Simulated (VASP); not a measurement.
Set up this calculation in VASP 6.6.1, as the native input.

* Task: single point
* Functional: PBE
* Potentials or basis: VASP PAW PBE potentials, release 64 (B, Rh_pv, Ca_sv)
* Cutoff: 520 eV
* k mesh: 3 × 3 × 3
* Occupations: methfessel-paxton, width 0.15 eV
* Spin: no spin polarisation
* Dipole correction: no
* Further INCAR settings: ALGO = Normal; EDIFF = 1e-06; NBANDS = 64

The structure of Ca2B4Rh5 lies in POSCAR:

```
Ca2B4Rh5
1.0
    5.8057140000     -0.0950810000      1.3304330000
   -0.1134510000      4.6299250000     -1.3367180000
   -1.2230720000      3.6223730000      4.8449660000
B Rh Ca
4 5 2
Direct
    0.5120917892      0.1458662817      0.8617536777
    0.2033033446      0.7000753300      0.8580891623
    0.9540788596      0.4769467653      0.2413315856
    0.2812906479      0.3746196238      0.9296076451
    0.0826273627      0.5427507494      0.6194657560
    0.6202494721      0.4487004819      0.0756615516
    0.8200201115      0.9682254484      0.1078318337
    0.9368399996      0.0086014330      0.6891763201
    0.4277674406      0.9716370906      0.5846542306
    0.6407714693      0.5236080975      0.4992445480
    0.2829243461      0.8539004299      0.2120520945
```

The input as run:

INCAR

```
ALGO = Normal
EDIFF = 1E-6
ENCUT = 520
GGA = PE
ISIF = 2
ISMEAR = 1
LASPH = T
LCHARG = T
LELF = T
LREAL = F
LVHAR = T
LWAVE = F
NBANDS = 64
NELM = 80
PREC = Accurate
SIGMA = 0.15
```

KPOINTS

```
k-points
0
Gamma
  3 3 3
```

Potentials or basis: VASP PAW PBE potentials, release 64 (B, Rh_pv, Ca_sv).

Command:

```sh
$ cat potpaw_PBE.64/B/POTCAR potpaw_PBE.64/Rh_pv/POTCAR potpaw_PBE.64/Ca_sv/POTCAR > POTCAR
$ mpirun -np 1 vasp_std > vasp.out
```

It gave:

```yaml
Pressure: -1.7 GPa
Largest_force: 3.377 eV/Å
Band_gap_on_the_k_mesh: zero (an odd number of electrons rules out a gap without spin polarisation)
```

Caveat: the k points lie up to 0.47 Å⁻¹ apart, too coarse for converged energies and pressures of a metal.

Wall time 3.8 min on 1 thread of Intel(R) Xeon(R) Platinum 8375C CPU @ 2.90GHz (Ice Lake), on a shared host, peak memory 0.33 GiB.
